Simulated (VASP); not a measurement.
HfF5: single point with PBE

The system is HfF5.

```
Hf F
1.0
     5.09712    0.00000    0.00000
    -2.54856    4.41424    0.00000
     0.00000    0.00000    3.96654
Hf F
1 5
Cartesian
  0.0000 0.0000 0.0000
  0.0000 2.9428 0.0000
  2.5486 1.4714 0.0000
  2.5486 0.0000 1.9833
  1.2743 2.2071 1.9833
  -1.2743 2.2071 1.9833
```

The cell was generated, and may not be a known phase.

```json
{"Program": "VASP 6.6.1", "Task": "single point", "Functional": "PBE", "Potentials or basis": "VASP PAW PBE potentials, release 64 (Hf_pv, F)", "Cutoff": "520 eV", "k mesh": "6 × 6 × 4", "Occupations": "gaussian, width 0.1 eV", "Spin": "no spin polarisation"}
```

```yaml
Pressure: -20.1 GPa
Band_gap_on_the_k_mesh: zero (an odd number of electrons rules out a gap without spin polarisation)
```

Stress tensor (GPa, compression positive):
```
-30.25   0.00   0.00
  0.00 -30.25   0.00
  0.00   0.00   0.07
```

Levels at points of the mesh, in eV from the Fermi level:
```csv
k point,band 19,band 20,band 21,band 22,band 23,band 24,band 25,band 26,band 27,band 28
"(0.00, 0.00, 0.00)",-1.18,-1.10,-0.72,0.08,0.08,0.30,1.05,1.05,1.16,1.74
"(0.50, 0.00, 0.00)",-1.04,-0.93,-0.31,-0.02,-0.01,0.00,1.07,1.21,1.42,1.64
"(0.00, 0.00, 0.50)",-0.29,-0.29,-0.19,-0.03,-0.03,1.30,1.35,1.35,1.81,1.81
"(0.50, 0.00, 0.50)",-0.83,-0.32,-0.31,-0.21,-0.10,0.70,1.19,1.22,1.51,1.59
```

Wall time 40 s on 1 thread of Intel(R) Xeon(R) 6975P-C (Granite Rapids) (shared host), peak memory 0.23 GiB.

Caveat: the k points lie up to 0.40 Å⁻¹ apart, too coarse for converged energies and pressures of a metal; spin-orbit coupling is left out, which moves the levels of the heavy elements; an odd number of electrons without spin polarisation forces a metal; a magnetic or distorted state may lie lower.
